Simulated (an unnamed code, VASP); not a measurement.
Si: VASP beside the unnamed code

File INCAR:

```
SYSTEM = Si
PREC = Accurate
ENCUT = 520
EDIFF = 1E-6
ISMEAR = 0
SIGMA = 0.05
LREAL = .False.
LASPH = .True.
NELM = 100
ALGO = Normal
ISIF = 2
LWAVE = .False.
LCHARG = .True.
GGA = PE
LELF = .True.
LVHAR = .True.
NBANDS = 26
```

Contents of KPOINTS:

```
Automatic mesh
0
Gamma
  6 6 6
  0 0 0
```

POSCAR

```
Si
1.0
    5.4910591636     -0.1064745217      0.1463695266
    0.1064745217     -5.2878254107     -0.1147771167
   -0.1463695266     -0.1147771167     -5.8160720441
Si
8
Direct
    0.4976024881      0.0110363994     -0.0321539209
   -0.0383442648      0.4815907949     -0.0890149947
   -0.0835997455      0.0725307764      0.5197889474
    0.5011387264      0.4531681239      0.4366206173
    0.7367025834      0.8050112261      0.7896655415
    0.2673955962      0.2092626985      0.7539279499
    0.2854715233      0.7182851358      0.2807715946
    0.8336330929      0.2491148449      0.3403942649
```

Input for the unnamed code:

```yaml
crystal:
  lattice:
    - [5.4910591636, -0.1064745217, 0.1463695266]
    - [0.1064745217, -5.2878254107, -0.1147771167]
    - [-0.1463695266, -0.1147771167, -5.8160720441]
  atoms:
    - { symbol: Si, position: [0.4976024881, 0.0110363994, -0.0321539209] }
    - { symbol: Si, position: [-0.0383442648, 0.4815907949, -0.0890149947] }
    - { symbol: Si, position: [-0.0835997455, 0.0725307764, 0.5197889474] }
    - { symbol: Si, position: [0.5011387264, 0.4531681239, 0.4366206173] }
    - { symbol: Si, position: [0.7367025834, 0.8050112261, 0.7896655415] }
    - { symbol: Si, position: [0.2673955962, 0.2092626985, 0.7539279499] }
    - { symbol: Si, position: [0.2854715233, 0.7182851358, 0.2807715946] }
    - { symbol: Si, position: [0.8336330929, 0.2491148449, 0.3403942649] }
basis:
  ecutwfc: 420
kpoints:
  mp_grid: { grid: [6, 6, 6] }
hamiltonian:
  xc: pbe
scf:
  occupations: { method: gaussian, width: 0.05 }
output:
  forces: true
  stress: true
  eigenvalues: true
  write_density: true
  write_potential: true
  elf: true
  volumetric_format: npy
```

Change from the starting cell: all atoms moved at random (sigma 0.22 Å a component), cell strained at random (sigma 0.05).

Alike in both runs: task single point; functional PBE; k mesh 6 × 6 × 6; occupations gaussian, width 0.05 eV; no spin polarisation.

```csv
,VASP,unnamed code
version,VASP 6.6.1,unnamed code
potentials or method,"VASP PAW PBE potentials, release 64 (Si)","scalar-relativistic, plane waves, PAW"
plane-wave cutoff (eV),520,420
valence electrons in the cell,32,32
```

|  | VASP | unnamed code | unnamed code less VASP |
| --- | --- | --- | --- |
| gap on the k mesh at the Fermi level (eV) | none | none | - |
| pressure (GPa) | 33.4 | 33.1 | -0.32 |
| traceless stress, the component that is largest in VASP (GPa) | -39.50 | -39.02 | +0.475 |
| rms of the force components (eV/Å) | 16.845 | 16.635 | -0.2105 |

Atom by atom the forces differ by 0.219 eV/Å (rms over components). A gap of «none» marks a metal or a gap that the smearing closes. Both programs put the cell under a high pressure, so it lies far from rest at this level. The functional is the same, so the differences come from potentials, cutoffs and numerics.

Run times:

|  | VASP | unnamed code |
| --- | --- | --- |
| wall time | not given | 72 s |
| run on | 1 core | 1 thread |
| processor | Intel Xeon 8259CL | Arm Neoverse V1 |
| launch command | `mpirun -np 1 vasp_std > vasp.out` | `dft run input.yaml --threads 1 --pin off --max-ram 2560MiB --backend cpu --events-out ev --progress --plain --runs-dir out` |

Each time is that of a single run on a host shared with other jobs, which can slow it. A run may also have computed things that aren't shown. The unnamed code was a development build.
